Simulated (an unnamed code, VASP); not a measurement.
One calculation of MgS, two programs

The input INCAR:

```
PREC = Accurate ; ENCUT = 600
EDIFF = 1E-6 ; ISMEAR = 0
SIGMA = 0.1 ; LREAL = False
LASPH = True ; NELM = 200
ALGO = Normal ; ISIF = 2
LWAVE = False ; LCHARG = False
LDAU = True ; LDAUTYPE = 2
LDAUL = -1 1 ; LDAUU = 0 6.8
LDAUJ = 0 0 ; LDAUPRINT = 1
GGA = PE ; NBANDS = 16
GGA_COMPAT = False
```

The input KPOINTS:

```
Automatic mesh
0
Gamma
  6 6 2
```

File POSCAR:

```
MgS
1.0
    4.0346224068      0.0000000000      0.0000000000
   -2.0173112034      3.4940854990      0.0000000000
    0.0000000000      0.0000000000      6.4322941800
Mg S
2 2
Direct
    0.6666666667      0.3333333333      0.4957548500
    0.3333333333      0.6666666667      0.9957548500
    0.3333333333      0.6666666667      0.3792441500
    0.6666666667      0.3333333333      0.8792441500
```

Input for the unnamed code:

```yaml
crystal:
  lattice:
    - [4.0346224068, 0.0, 0.0]
    - [-2.0173112034, 3.494085499, 0.0]
    - [0.0, 0.0, 6.43229418]
  atoms:
    - { symbol: Mg, position: [0.6666666667, 0.3333333333, 0.49575485] }
    - { symbol: Mg, position: [0.3333333333, 0.6666666667, 0.99575485] }
    - { symbol: S, position: [0.3333333333, 0.6666666667, 0.37924415] }
    - { symbol: S, position: [0.6666666667, 0.3333333333, 0.87924415] }
basis:
  ecutwfc: 420
kpoints:
  mp_grid: { grid: [6, 6, 2] }
hamiltonian:
  xc: pbe
  hubbard:
    sites: [{ species: S, l: p, u_eff: 6.8 }]
    projectors: ortho-atomic
scf:
  occupations: { method: gaussian, width: 0.1 }
  convergence: { dr2_threshold: "1e-12 eV" }
output:
  forces: true
  stress: true
  eigenvalues: true
```

Alike in both runs: task single point; functional PBE; k mesh 6 × 6 × 2; occupations gaussian, width 0.1 eV; no spin polarisation; Hubbard terms S p U = 6.8 eV.

```csv
,VASP,unnamed code
version,VASP 6.6.1,unnamed code
potentials or method,"VASP PAW PBE potentials, release 64 (Mg, S)","scalar-relativistic, plane waves, PAW"
plane-wave cutoff (eV),600,420
valence electrons in the cell,16,32
```

```csv
,VASP,unnamed code,unnamed code less VASP
gap on the k mesh at the Fermi level (eV),3.21,6.18,+2.961
least direct gap on the mesh (eV),3.21,6.18,+2.961
pressure (GPa),2.0,-1.6,-3.59
"traceless stress, the component that is largest in VASP (GPa)",-0.21,-0.17,+0.040
rms of the force components (eV/Å),0.028,0.020,-0.0080
```

The programs project onto different local orbitals, so the same U acts differently, and such runs can settle in different states. Atom by atom the forces differ by 0.008 eV/Å (rms over components). VASP's potentials hold 16 valence electrons a cell and the unnamed code's 32, so a difference there can come from the potentials and not from the codes.

The k mesh is coarse, so the values compare programs but aren't converged.

Cost of the runs:

|  | unnamed code | VASP |
| --- | --- | --- |
| wall time | 5.9 s | not given |
| run on | 1 thread | 1 core |
| processor | not recorded | Intel Xeon 8259CL |
| launch command | `dft run input.yaml --threads 1 --pin off --max-ram 1331MiB --backend cpu --events-out ev --progress --plain --runs-dir out` | `mpirun -np 1 vasp_std > vasp.out` |

Each run was timed once on a host shared with other jobs, which can slow it. A run may also have computed things that aren't shown. The unnamed code was a development build. These times show the scale of the cost.
